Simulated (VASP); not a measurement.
A run of VASP 6.6.1 is set up as follows.

Contents of INCAR:

```
ALGO = Normal ; EDIFF = 1E-6
ENCUT = 520 ; GGA = PE
ISIF = 2 ; ISMEAR = 0
ISPIN = 2 ; LASPH = True
LCHARG = False ; LDAU = True
LDAUJ = 0 0 ; LDAUL = 2 -1
LDAUPRINT = 1 ; LDAUTYPE = 2
LDAUU = 6.2 0 ; LMAXMIX = 4
LORBIT = 11 ; LREAL = False
LWAVE = False ; MAGMOM = 1 -1 0 0
NBANDS = 32 ; NELM = 150
PREC = Accurate ; SIGMA = 0.02
```

The input KPOINTS:

```
k-points
0
Gamma
  10 10 5
```

Contents of POSCAR:

```
WO
1.0
    0.0000000000      2.2399212995      2.2399212995
    2.2399212995      0.0000000000      2.2399212995
    4.4798425991      4.4798425991      0.0000000000
W O
2 2
Direct
    0.0000000000      1.0000000000      1.0000000000
    0.0000000000      1.0000000000      0.5000000000
    0.2500000000      0.2500000000      0.1250000000
    0.2500000000      0.2500000000      0.6250000000
```

Potentials or basis: VASP PAW PBE potentials, release 64 (W_sv, O).

Launch:

```sh
$ cat potpaw_PBE.64/W_sv/POTCAR potpaw_PBE.64/O/POTCAR > POTCAR
$ mpirun -np 1 vasp_std > vasp.out
```

Problem. Estimate the pressure.

Solution. 83.3 GPa.

Problem. Predict the band gap on the k mesh.

Solution. 0.56 eV.

Problem. Estimate the net moment.

Solution. 0.00 μB per cell.

Stress tensor (GPa, compression positive):
```
83.27 -0.57  0.57
-0.57 83.27  0.57
 0.57  0.57 83.27
```

Caveat: spin-orbit coupling is left out, which moves the levels of the heavy elements. A k mesh can miss the band edges.

The PBE+U single point behind this (4 atoms in its input) took 94 s of wall time on one MPI rank of AMD EPYC 9R45 (Zen 5). The host was shared with other jobs, which can slow a run.
